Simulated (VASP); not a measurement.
Here is a VASP 6.6.1 calculation.

INCAR

```
SYSTEM = CdBr3
ALGO = Normal ; EDIFF = 1E-6
ENCUT = 520 ; GGA = PE
ISIF = 2 ; ISMEAR = 0
LASPH = .TRUE. ; LCHARG = .TRUE.
LELF = .TRUE. ; LREAL = .FALSE.
LVHAR = .TRUE. ; LWAVE = .FALSE.
NBANDS = 24 ; NELM = 80
PREC = Accurate ; SIGMA = 0.1
```

The input KPOINTS:

```
k-points
0
G
  3 3 4
  0 0 0
```

POSCAR

```
CdBr3
1.0
    6.8895248868     -0.0000000034      0.0000000000
   -3.4447624404      5.9665035737      0.0000000000
    0.0000000000      0.0000000000      3.8660967824
Cd Br
1 3
Direct
    0.0000000000      0.0000000000      0.0000000000
    0.1700126658      0.8299873342      0.5000000000
    0.1700126658      0.3400253315      0.5000000000
    0.6599746685      0.8299873342      0.5000000000
```

Potentials or basis: VASP PAW PBE potentials, release 64 (Cd, Br).

The run is started by

```console
$ cat potpaw_PBE.64/Cd/POTCAR potpaw_PBE.64/Br/POTCAR > POTCAR
$ mpirun -np 1 vasp_std > vasp.out
```

Estimate the largest force.

0.022 eV/Å.

What does it give for the band gap on the k mesh?

Zero (an odd number of electrons rules out a gap without spin polarisation).

Forces on the atoms (eV/Å):
```
Cd   0.000  0.000  0.000
Br   0.019 -0.011  0.000
Br   0.000  0.022  0.000
Br  -0.019 -0.011  0.000
```

Caveat: the k points lie up to 0.41 Å⁻¹ apart, too coarse for converged energies and pressures of a metal; an odd number of electrons without spin polarisation forces a metal; a magnetic or distorted state may lie lower.

Run time: the PBE single point behind this (4 atoms in its input) took 27 s (wall time) on one MPI rank of AMD EPYC 9R45 (Zen 5). The host was shared with other jobs, which can slow a run.
